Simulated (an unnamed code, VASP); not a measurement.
CrGa7N8: VASP beside the unnamed code

```
Ga N Cr
1.0
     3.98500    0.00000    0.00000
     0.00000    7.97000    0.00000
     0.00000    0.00000    3.98500
Ga N Cr
7 8 1
Cartesian
  1.9925 0.0000 0.0000
  1.9925 3.9850 0.0000
  1.9925 1.9925 1.9925
  1.9925 5.9775 1.9925
  0.0000 0.0000 1.9925
  0.0000 3.9850 1.9925
  0.0000 1.9925 0.0000
  0.0000 0.0000 0.0000
  0.0000 3.9850 0.0000
  0.0000 1.9925 1.9925
  0.0000 5.9775 1.9925
  1.9925 0.0000 1.9925
  1.9925 3.9850 1.9925
  1.9925 1.9925 0.0000
  1.9925 5.9775 0.0000
  0.0000 5.9775 0.0000
```

Alike in both runs: task single point; functional LDA; k mesh 2 × 1 × 2; occupations fermi-dirac, width 0.01 eV; collinear spin; Hubbard terms Cr d U = 3.7 eV.

|  | VASP | unnamed code |
| --- | --- | --- |
| version | VASP 6.6.1 | unnamed code |
| potentials or method | VASP PAW LDA potentials, release 64 (Ga_d, N, Cr_pv), cutoff 520 eV | PAW, plane waves, scalar-relativistic |
| valence electrons in the cell | 143 | 145 |

```tsv
	VASP	unnamed code	unnamed code less VASP
gap on the k mesh at the Fermi level (eV)	0.67	0.56	-0.109
rms of the force components (eV/Å)	0.088	0.087	-0.0011
net moment per atom (μB)	0.19	0.19	0.000
size of the moment on the site where the two differ most (μB)	2.79	2.36	-0.434
```

LDA's correlation is that of Perdew and Zunger in VASP and of Perdew and Wang (1992) in the unnamed code. Site moments also hang on the region over which each program counts them. The programs project onto different local orbitals, so the same U acts differently, and such runs can settle in different states. VASP's potentials hold 143 valence electrons a cell and the unnamed code's 145, so a difference there can come from the potentials and not from the codes.

The k mesh is coarse, so the values compare programs but aren't converged.

Run times:

- unnamed code: 3.9 s of wall time on 4 threads of an AMD EPYC 7R13 (Zen 3), started by `dft run input.yaml --threads 4 --pin off --max-ram 9216MiB --backend cpu --events-out ev --progress --plain --runs-dir out`.

Each time is that of a single run on a host shared with other jobs, which can slow it. A time includes anything else that the run computed. The unnamed code was a development build. These times show the scale of the cost.
